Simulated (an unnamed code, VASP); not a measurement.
## Bi: VASP beside the unnamed code

```xyz
4
Lattice="5.1183 0.0000 0.0000 0.0000 4.5197 0.0000 0.0000 0.0000 29.3598" Properties=species:S:1:pos:R:3 pbc="T T T"
Bi    0.2461    0.0000   10.9767
Bi    2.3130    2.2598   10.9767
Bi    2.8052    2.2598    8.0233
Bi    4.8721    0.0000    8.0233
```

Alike in both runs: task single point; functional PBE; k mesh 4 × 4 × 1; no spin polarisation.

|  | VASP | unnamed code |
| --- | --- | --- |
| version | VASP 6.6.1 | unnamed code |
| potentials or method | VASP PAW PBE potentials, release 64 (Bi_d) | plane waves, PAW |
| plane-wave cutoff (eV) | 520 | 420 |
| occupations | gaussian, width 0.01 eV | fixed |
| valence electrons in the cell | 60 | 60 |

```tsv
	VASP	unnamed code	unnamed code less VASP
gap on the k mesh at the Fermi level (eV)	0.54	0.55	+0.005
rms of the force components (eV/Å)	0.097	0.092	-0.0047
```

Atom by atom the forces differ by 0.005 eV/Å (rms over components).

Spin-orbit coupling is off throughout.

Run times:

|  | VASP | unnamed code |
| --- | --- | --- |
| wall time | not given | 8.9 s |
| run on | 1 core | 4 threads |
| processor | Intel Xeon 6975P-C (Granite Rapids) | Arm Neoverse N1 |
| launch command | `mpirun -np 1 vasp_std > vasp.out` | `dft run input.yaml --threads 4 --pin off --max-ram 4608MiB --backend cpu --events-out ev --progress --plain --runs-dir out` |

Each run was timed once on a shared host, so it is rough. A run may also have computed things that aren't shown. The unnamed code was a development build.
